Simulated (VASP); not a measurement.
# SiGe7 (Amm2) in VASP: single point with PBEsol

Aim: the single point of SiGe7 with PBEsol.

Program: VASP 6.6.1. These are calculated values, not measurements. Logs are shortened: lines on timing, memory, paths and dates and some standing lists are left out, and cuts for length are marked.

**1. The cell of the first run**

The structure is orthorhombic, space group Amm2 (No. 38). Conventional cell: a = 3.988 Å, b = 7.975 Å, c = 11.279 Å, α = 90.00°, β = 90.00°, γ = 90.00°. Within 3.2 Å of Si (site symmetry mm2) lie 4 Ge at 2.41 to 2.42 Å. Ge (site symmetry m) has 4 Ge at 2.44 to 2.46 Å within 3.2 Å. Ge (site symmetry mm2) has 4 Ge at 2.44 to 2.45 Å within 3.2 Å. Within 3.2 Å of Ge (site symmetry mm2) lie 2 Si at 2.42 Å and 2 Ge at 2.46 Å. Within 3.2 Å of Ge (site symmetry m) lie 1 Si at 2.41 Å and 3 Ge at 2.45 Å. Within 3.2 Å of Ge (site symmetry mm2) lie 4 Ge at 2.44 Å.

**2. Single point, PBEsol**

INCAR reads:

```
SYSTEM = SiGe7
PREC = Accurate
ENCUT = 500
EDIFF = 1E-6
ISMEAR = 0
SIGMA = 0.01
LREAL = .FALSE.
LASPH = .TRUE.
NELM = 120
ALGO = Normal
ISIF = 2
LWAVE = .FALSE.
LCHARG = .FALSE.
GGA = PS
NBANDS = 116
GGA_COMPAT = .FALSE.
```

KPOINTS reads:

```
Automatic mesh
0
G
  2 2 2
  0 0 0
```

POSCAR reads:

```
SiGe7
1.0
    0.0000587528      5.6395714133     -5.6393375702
    5.6396301662      5.6396301662      0.0000000000
    5.6395714133      0.0000587528     -5.6393375702
Si Ge
2 14
Direct
    0.4999749850      0.0000250150      0.4999749850
    0.4999749850      0.5000250150      0.4999749850
    0.0000481264      0.0000157392      0.4999203952
    0.0000481264      0.5000157392      0.4999203952
    0.4999203952      0.0000157392      0.0000481264
    0.4999203952      0.5000157392      0.0000481264
    0.0000221583     -0.0000221583      0.0000221583
    0.0000221583      0.4999778417      0.0000221583
    0.3780602258      0.3719397742      0.3780602258
    0.3780602258      0.8719397742      0.3780602258
    0.8704353451      0.3764793776      0.3766058997
    0.8704353451      0.8764793776      0.3766058997
    0.3766058997      0.3764793776      0.8704353451
    0.3766058997      0.8764793776      0.8704353451
    0.8749328646      0.3750671354      0.8749328646
    0.8749328646      0.8750671354      0.8749328646
```

Potentials or basis: VASP PAW PBE potentials, release 64 (Si, Ge_d).

Command:

```
$ cat potpaw_PBE.64/Si/POTCAR potpaw_PBE.64/Ge_d/POTCAR > POTCAR
$ mpirun -np 1 vasp_std > vasp.out
```

OUTCAR:

```text
SYSTEM = SiGe7
   PREC = Accurate
   ENCUT = 500
   EDIFF = 1E-6
   ISMEAR = 0
   LREAL = .FALSE.
   LASPH = .TRUE.
   NELM = 120
   ISIF = 2
   GGA = PS

 ion  position               nearest neighbor table
   1  0.500  0.000  0.500-  12 2.41  14 2.41  10 2.42   9 2.42
   2  0.500  0.500  0.500-  11 2.41  13 2.41   9 2.42  10 2.42
   3  0.000  0.000  0.500-  16 2.44  12 2.45  11 2.45  10 2.46
   4  0.000  0.500  0.500-  15 2.44  11 2.45  12 2.45   9 2.46
   5  0.500  0.000  0.000-  16 2.44  14 2.45  13 2.45  10 2.46
   6  0.500  0.500  0.000-  15 2.44  13 2.45  14 2.45   9 2.46
[... 8 lines left out ...]
  15  0.875  0.375  0.875-   6 2.44   4 2.44   8 2.44   7 2.44
  16  0.875  0.875  0.875-   5 2.44   3 2.44   7 2.44   8 2.44

  LATTYP: Found a body centered orthorhombic cell.
 ALAT       =     7.9754752897
 B/A-ratio  =     1.0000208361
 C/A-ratio  =     1.4141696552

  Lattice vectors:

 A1 = (   0.0000587529,   5.6395714134,   5.6393375702)
 A2 = (  -0.0000587528,  -5.6395714133,   5.6393375702)
 A3 = (   5.6395714133,   0.0000587528,  -5.6393375702)

Analysis of symmetry for initial positions (statically):
=====================================================================
 Subroutine PRICEL returns following result:

  LATTYP: Found a base centered orthorhombic cell.
 ALAT       =     7.9754752897
 B/A-ratio  =     1.4141696552
 C/A-ratio  =     0.5000104181

  Lattice vectors:

 A1 = (   2.8197563303,  -2.8197563302,   5.6393375702)
 A2 = (   2.8197563302,  -2.8197563303,  -5.6393375702)
 A3 = (   2.8198150831,   2.8198150831,   0.0000000000)

   2 primitive cells build up your supercell.

 Routine SETGRP: Setting up the symmetry group for a
 body centered orthorhombic supercell.

 Subroutine GETGRP returns: Found  4 space group operations
 (whereof  4 operations were pure point group operations)
 out of a pool of  8 trial point group operations.

The static configuration has the point symmetry C_2v.

Analysis of symmetry for dynamics (positions and initial velocities):
=====================================================================
 Subroutine PRICEL returns following result:

  LATTYP: Found a base centered orthorhombic cell.
 ALAT       =     7.9754752897
[... 103 lines left out ...]
   ICHARG =      2    charge: 1-file 2-atom 10-const
   ISPIN  =      1    spin polarized calculation?
   LNONCOLLINEAR =      F non collinear calculations
   LSORBIT =      F    spin-orbit coupling
   LASPH  =      T    aspherical Exc in radial PAW
   ENCUT  =  500.0 eV  36.75 Ry    6.06 a.u.  14.54 14.54 14.54*2*pi/ulx,y,z
   NELM   =    120;   NELMIN=  2; NELMDL= -5     # of ELM steps
   EDIFF  = 0.1E-05   stopping-criterion for ELM
   LREAL  =      F    real-space projection
[... 7 lines left out ...]
   TEBEG  =    0.0;   TEEND  =   0.0 temperature during run
   PSTRESS=    0.0 pullay stress
   NELECT =     204.0000    total number of electrons
   NUPDOWN=      -1.0000    fix difference up-down
   EMIN   =  10.00;   EMAX   =-10.00  energy-range for DOS
   EFERMI =   0.00;   METHOD = LEGACY
   ISMEAR =     0;   SIGMA  =   0.01  broadening in eV -4-tet -1-fermi 0-gaus
   EFERMI_NEDOS =   21; number of points for ismear=-14 and -15
   IALGO  =     38    algorithm
   IMIX   =      4    mixing-type and parameters
     AMIX     =   0.40;   BMIX     =  1.00
     AMIX_MAG =   1.60;   BMIX_MAG =  1.00
  volume/ion in A,a.u.               =      22.42       151.30
  Fermi-wavevector in a.u.,A,eV,Ry     =   1.356339  2.563108 25.030018  1.839654
  Thomas-Fermi vector in A             =   2.483350
   LORBIT       =      0    0 simple, 1 ext, 2 COOP (PROOUT), +10 PAW based schemes
   GGA     = PS    functional components
   LHFCALC =     F    Hartree Fock is set to
   AEXX    =    0.0000 exact exchange contribution
   IVDW    =     0    specifies the selected vdW correction
   LEPSILON=     F    determine dielectric tensor
   LRPA    =     F    only Hartree local field effects (RPA)
 non-spin polarized calculation
 Gauss-broadening in eV      SIGMA  =   0.01
  energy-cutoff  :      500.00
  volume of cell :      358.72
 maximum number of plane-waves:      9185
 NGX is ok and might be reduce to    60
   NGX = 29   NGY = 29   NGZ = 29

 number of electron     204.0000098 magnetization

 Free energy of the ion-electron system (eV)
  ---------------------------------------------------
  ext. energy  EPLUGINS =         0.00000000
  ---------------------------------------------------
  free energy    TOTEN  =       -78.46877418 eV

  energy without entropy =      -78.46877418  energy(sigma->0) =      -78.46877418

 E-fermi :   5.0196     XC(G=0): -10.0166

 val. band max:        4.9747367167   @ k =   0.0000   0.0000   0.0000
 cond. band min:       5.0776887913   @ k =   0.0000   0.0000   0.0000
 fundamental gap:      0.1029520746
 Fermi energy:         5.0196365108

 k-point     1 :       0.0000    0.0000    0.0000
  band No.  band energies     occupation
      1     -19.7502      2.00000
      2     -19.7452      2.00000
      3     -19.7438      2.00000
      4     -19.7438      2.00000
      5     -19.7435      2.00000
      6     -19.7418      2.00000
[... 574 lines left out ...]
    113       9.3088      0.00000
    114       9.4314      0.00000
 [bands above 114 left out]

------------------------ aborting loop because EDIFF is reached ----------------------------------------

  FORCE on cell =-STRESS in cart. coord.  units (eV):
  Direction    XX          YY          ZZ          XY          YZ          ZX
  --------------------------------------------------------------------------------------
  -------------------------------------------------------------------------------------
  Total       -0.0364711     -0.0364711     -0.0966233      0.1709121     -0.0000000     -0.0000000
  in kB       -0.1628954     -0.1628954     -0.4315608      0.7633665     -0.0000000     -0.0000000
  external PRESSURE =      -0.2524505 kB  Pullay stress =       0.0000000 kB

 VOLUME and BASIS-vectors are now :
 -----------------------------------------------------------------------------
  energy-cutoff  :      500.00
  volume of cell :      358.72
      direct lattice vectors                 reciprocal lattice vectors
     0.000058753  5.639571413 -5.639337570    -0.088660143  0.088660143 -0.088662896
     5.639630166  5.639630166  0.000000000     0.088658296  0.088658296  0.088662896
     5.639571413  0.000058753 -5.639337570     0.088660143 -0.088660143 -0.088662896

 POSITION                                       TOTAL-FORCE (eV/Angst)
 -----------------------------------------------------------------------------------
      2.81982      2.81982     -5.63906        -0.000000     -0.000000     -0.010713
      5.63963      5.63963     -5.63906        -0.000000     -0.000000     -0.010713
      2.81943      0.00039     -2.81949         0.034087     -0.034087      0.017380
      5.63924      2.82020     -2.81949         0.034087     -0.034087      0.017380
      0.00039      2.81943     -2.81949        -0.034087      0.034087      0.017380
      2.82020      5.63924     -2.81949        -0.034087      0.034087      0.017380
[... 8 lines left out ...]
      7.04954      7.04954     -9.86808        -0.000000     -0.000000     -0.011656
      9.86935      9.86935     -9.86808        -0.000000     -0.000000     -0.011656
 -----------------------------------------------------------------------------------
    total drift:                                0.000001      0.000000      0.000223

  FREE ENERGIE OF THE ION-ELECTRON SYSTEM (eV)
  ---------------------------------------------------
  free  energy   TOTEN  =       -78.4687741768 eV

  energy  without entropy=      -78.4687741768  energy(sigma->0) =      -78.46877418
```

OSZICAR:

```text
N       E                     dE             d eps       ncg     rms          rms(c)
DAV:   1     0.316931202257E+04    0.31693E+04   -0.84632E+04  1336   0.457E+03
DAV:   2     0.626573520480E+03   -0.25427E+04   -0.24775E+04  1160   0.120E+03
DAV:   3     0.775442520802E+01   -0.61882E+03   -0.59891E+03  1200   0.297E+02
DAV:   4    -0.749941526629E+02   -0.82749E+02   -0.78311E+02  1320   0.110E+02
DAV:   5    -0.797637423023E+02   -0.47696E+01   -0.46419E+01  1296   0.272E+01    0.104E+01
DAV:   6    -0.789027301705E+02    0.86101E+00   -0.17151E+00  1400   0.573E+00    0.576E+00
DAV:   7    -0.784498045468E+02    0.45293E+00   -0.77591E-01  1252   0.740E+00    0.573E-01
DAV:   8    -0.784620784204E+02   -0.12274E-01   -0.11041E-01  1392   0.724E+00    0.352E-01
DAV:   9    -0.784675601241E+02   -0.54817E-02   -0.30577E-02  1500   0.147E+00    0.181E-01
DAV:  10    -0.784686326723E+02   -0.10725E-02   -0.49545E-03  1352   0.108E+00    0.616E-02
DAV:  11    -0.784686832131E+02   -0.50541E-04   -0.11470E-03  1348   0.866E-01    0.275E-02
DAV:  12    -0.784687550274E+02   -0.71814E-04   -0.65758E-04  1456   0.191E-01    0.134E-02
DAV:  13    -0.784687685854E+02   -0.13558E-04   -0.13141E-04  1288   0.145E-01    0.617E-03
DAV:  14    -0.784687741837E+02   -0.55983E-05   -0.63576E-05  1240   0.101E-01    0.359E-03
DAV:  15    -0.784687741768E+02    0.68831E-08   -0.75385E-06  1180   0.902E-02
   1 F= -.78468774E+02 E0= -.78468774E+02  d E =-.123878E-11
```

Wall time 8 min (1 thread of Oxide Virtual Turin-like, shared host); peak memory 0.49 GiB.

Results:

```
Free energy            : -78.4688 eV
Pressure               : 0.0 GPa
Largest force          : 0.064 eV/Å
Band gap on the k mesh : 0.10 eV
```

Forces in eV/Å, atoms in the order of the input:
```
Si   0.000  0.000 -0.011
Si   0.000  0.000 -0.011
Ge   0.034 -0.034  0.017
Ge   0.034 -0.034  0.017
Ge  -0.034  0.034  0.017
Ge  -0.034  0.034  0.017
Ge   0.000  0.000  0.062
Ge   0.000  0.000  0.062
Ge   0.000  0.000 -0.064
Ge   0.000  0.000 -0.064
Ge   0.026 -0.026 -0.005
Ge   0.026 -0.026 -0.005
Ge  -0.026  0.026 -0.005
Ge  -0.026  0.026 -0.005
Ge   0.000  0.000 -0.012
Ge   0.000  0.000 -0.012
```

Caveat: the k points lie up to 0.48 Å⁻¹ apart; the PAW data sets were made with another functional, which shifts forces and pressure a little.
